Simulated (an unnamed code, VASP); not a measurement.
## Sb: VASP beside the unnamed code

```
Sb
1.0
     4.05860    0.00000    0.00000
    -2.02930    3.51485    0.00000
     0.00000    0.00000   27.10000
Sb
2
Direct
  0.33333 0.66667 0.25825
  0.66667 0.33333 0.31924
```

Alike in both runs: functional PBE; dispersion D4; k mesh 12 × 12 × 1; occupations gaussian, width 0.03 eV; no spin polarisation.

The unnamed code relaxed the structure, and its values are those at the end. VASP's run is a single point on that final structure, the one shown.

|  | VASP | unnamed code |
| --- | --- | --- |
| version | VASP 6.6.1 | unnamed code |
| potentials or method | VASP PAW PBE potentials, release 64 (Sb_d_GW) | scalar-relativistic, plane waves, PAW |
| plane-wave cutoff (eV) | 400 | 420 |
| valence electrons in the cell | 30 | 30 |

|  | VASP | unnamed code | unnamed code less VASP |
| --- | --- | --- | --- |
| gap on the k mesh at the Fermi level (eV) | 1.16 | 1.16 | -0.002 |
| least direct gap on the mesh (eV) | 1.68 | 1.68 | +0.002 |

The unnamed code's warnings: slab cell height set, structure snapped to symmetry.

Spin-orbit coupling is off throughout.

Cost of the runs:

|  | VASP | unnamed code |
| --- | --- | --- |
| wall time | not given | 18 s |
| run on | 1 core | 2 threads |
| processor | AMD EPYC 7R43 (Zen 3) | Intel Xeon 6975P-C (Granite Rapids) |
| launch command | `mpirun -np 1 vasp_std > vasp.out` | `dft run input.yaml --threads 2 --pin off --max-ram 5120MiB --backend cpu --events-out ev --progress --plain --runs-dir out` |

Each time is that of a single run on a shared host, so it is rough. The unnamed code's time covers its whole relaxation, of 5 steps. The unnamed code was a development build. These times show the scale of the cost.
